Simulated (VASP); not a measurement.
**I: electric field gradients with PBE**

Crystal: I.

```
I
1.0
    -2.07741    2.07741    2.07741
     2.07741   -2.07741    2.07741
     2.07741    2.07741   -2.07741
I
1
Direct
  0.00000 0.00000 0.00000
```

```
Program                : VASP 6.6.1
Task                   : electric field gradients
Functional             : PBE
Potentials or basis    : VASP PAW PBE potentials, release 64 (I)
Cutoff                 : 520 eV
k mesh                 : 14 × 14 × 14
Occupations            : fermi-dirac, width 0.03 eV
Spin                   : no spin polarisation
Dipole correction      : no
Further INCAR settings : ALGO = Normal; EDIFF = 1e-08; NBANDS = 10
```

```
Pressure                                : 0.0 GPa
Band gap on the k mesh                  : zero (an odd number of electrons rules out a gap without spin polarisation)
Largest electric field gradient by atom : under 0.05 V/Å² on every atom
```

Levels at points of the mesh, in eV from the Fermi level:
```tsv
k point	band 1	band 2	band 3	band 4	band 5	band 6	band 7	band 8	band 9
(0.00, 0.00, 0.00)	-13.42	0.79	0.79	0.79	6.89	9.73	9.73	9.73	11.99
(0.50, 0.00, 0.00)	-11.99	-4.45	-0.83	0.46	5.71	7.14	12.79	13.21	13.58
(0.50, 0.50, 0.50)	-11.06	-2.62	-2.62	-2.62	4.46	4.46	16.14	16.14	16.14
```

Wall time 40 s on 1 thread of Intel(R) Xeon(R) Processor (Emerald Rapids), with other jobs on the host, peak memory 0.17 GiB.

Caveat: spin-orbit coupling is left out, which moves the levels of the heavy elements; an odd number of electrons without spin polarisation forces a metal; a magnetic or distorted state may lie lower.
